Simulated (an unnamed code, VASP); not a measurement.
**One calculation of TiO2, two programs**

POSCAR

```
TiO2
1.0
   -1.8983179345      1.8983179345      4.2872470448
    1.8983179345     -1.8983179345      4.2872470448
    1.8983179345      1.8983179345     -4.2872470448
Ti O
2 4
Direct
    0.0000000000      0.0000000000      0.0000000000
    0.7500000000      0.2500000000      0.5000000000
    0.2061136456      0.2061136456      0.0000000000
    0.9561136456      0.4561136456      0.5000000000
    0.5438863544      0.0438863544      0.5000000000
    0.7938863544      0.7938863544      0.0000000000
```

INCAR.step1

```
ALGO     = Normal         # electronic algorithm
EDIFF    = 1E-4           # SCF threshold, eV
ENCUT    = 520            # plane-wave cutoff, eV
GGA      = PE             # functional
ISMEAR   = 0              # smearing method
LASPH    = True           # aspherical terms in the spheres
LCHARG   = False          # write CHGCAR
LDAU     = True           # DFT+U
LDAUJ    = 0 0          
LDAUL    = 2 -1           # shell
LDAUTYPE = 2            
LDAUU    = 4 0            # U, eV
LMAXMIX  = 4              # l up to which the mixer works
LREAL    = False          # projectors in reciprocal space
LWAVE    = True           # write WAVECAR
NBANDS   = 33             # bands
NELM     = 150            # most SCF steps
PREC     = Accurate       # precision mode
SIGMA    = 0.05           # smearing width, eV
```

The input INCAR.step2:

```
ALGO     = Normal         # electronic algorithm
EDIFF    = 1E-7           # SCF threshold, eV
ENCUT    = 520            # plane-wave cutoff, eV
ISIF     = 2              # what is computed and relaxed
ISMEAR   = 0              # smearing method
ISTART   = 1            
LASPH    = True           # aspherical terms in the spheres
LCHARG   = False          # write CHGCAR
LDAU     = True           # DFT+U
LDAUJ    = 0 0          
LDAUL    = 2 -1           # shell
LDAUPRINT= 1            
LDAUTYPE = 2            
LDAUU    = 4 0            # U, eV
LMAXMIX  = 4              # l up to which the mixer works
LMIXTAU  = True         
LREAL    = False          # projectors in reciprocal space
LWAVE    = False          # write WAVECAR
METAGGA  = R2SCAN         # meta-GGA
NBANDS   = 33             # bands
NELM     = 150            # most SCF steps
PREC     = Accurate       # precision mode
SIGMA    = 0.05           # smearing width, eV
```

Contents of KPOINTS:

```
k-points
0
Gamma
  8 8 8
```

Input for the unnamed code:

```yaml
crystal:
  lattice:
    - [-1.8983179345, 1.8983179345, 4.2872470448]
    - [1.8983179345, -1.8983179345, 4.2872470448]
    - [1.8983179345, 1.8983179345, -4.2872470448]
  atoms:
    - { symbol: Ti, position: [0.0, 0.0, 0.0] }
    - { symbol: Ti, position: [0.75, 0.25, 0.5] }
    - { symbol: O, position: [0.2061136456, 0.2061136456, 0.0] }
    - { symbol: O, position: [0.9561136456, 0.4561136456, 0.5] }
    - { symbol: O, position: [0.5438863544, 0.0438863544, 0.5] }
    - { symbol: O, position: [0.7938863544, 0.7938863544, 0.0] }
basis:
  ecutwfc: 500
kpoints:
  mp_grid: { grid: [8, 8, 8] }
hamiltonian:
  xc: r2scan
  hubbard: { sites: [{ species: Ti, l: d, u_eff: 4.0 }] }
scf:
  occupations: { method: gaussian, width: 0.05 }
output:
  forces: true
  stress: true
  eigenvalues: true
  write_density: true
  write_potential: true
  elf: true
  volumetric_format: npy
```

Change from the starting cell: strain -0.1125 x Voigt [0, 0, 1, 0, 0, 0], atoms carried along.

Alike in both runs: task single point; functional r2SCAN; k mesh 8 × 8 × 8; occupations gaussian, width 0.05 eV; no spin polarisation; Hubbard terms Ti d U = 4.0 eV.

|  | VASP | unnamed code |
| --- | --- | --- |
| version | VASP 6.6.1 | unnamed code |
| potentials or method | VASP PAW PBE potentials, release 64 (Ti_sv, O) | scalar-relativistic, plane waves, PAW |
| plane-wave cutoff (eV) | 520 | 500 |
| valence electrons in the cell | 48 | 48 |

VASP gave:

```
gap on the k mesh at the Fermi level (eV)                     : 3.53
least direct gap on the mesh (eV)                             : 3.80
pressure (GPa)                                                : 50.2
traceless stress, the component that is largest in VASP (GPa) : 49.07
rms of the force components (eV/Å)                            : 2.234
```

**Question.** Estimate the unnamed code's values.

**Answer.** gap on the k mesh at the Fermi level (eV): 3.53; least direct gap on the mesh (eV): 3.78; pressure (GPa): 43.0; traceless stress, the component that is largest in VASP (GPa): 46.30; rms of the force components (eV/Å): 2.027.

VASP's potentials were made for PBE, not for r2SCAN. The programs project onto different local orbitals, so the same U acts differently, and such runs can settle in different states. Atom by atom the forces differ by 0.207 eV/Å (rms over components). The pressures are high and differ by over a tenth, so treat them with care.

Run times:

- unnamed code: 25 s of wall time on 1 thread of an Intel Xeon Platinum 8488C (Sapphire Rapids), started by `dft run input.yaml --threads 1 --pin off --max-ram 2560MiB --backend cpu --events-out ev --progress --plain --runs-dir out`.

Each time is that of a single run on a host shared with other jobs, which can slow it. A time includes anything else that the run computed. The unnamed code was a development build. These times show the scale of the cost.
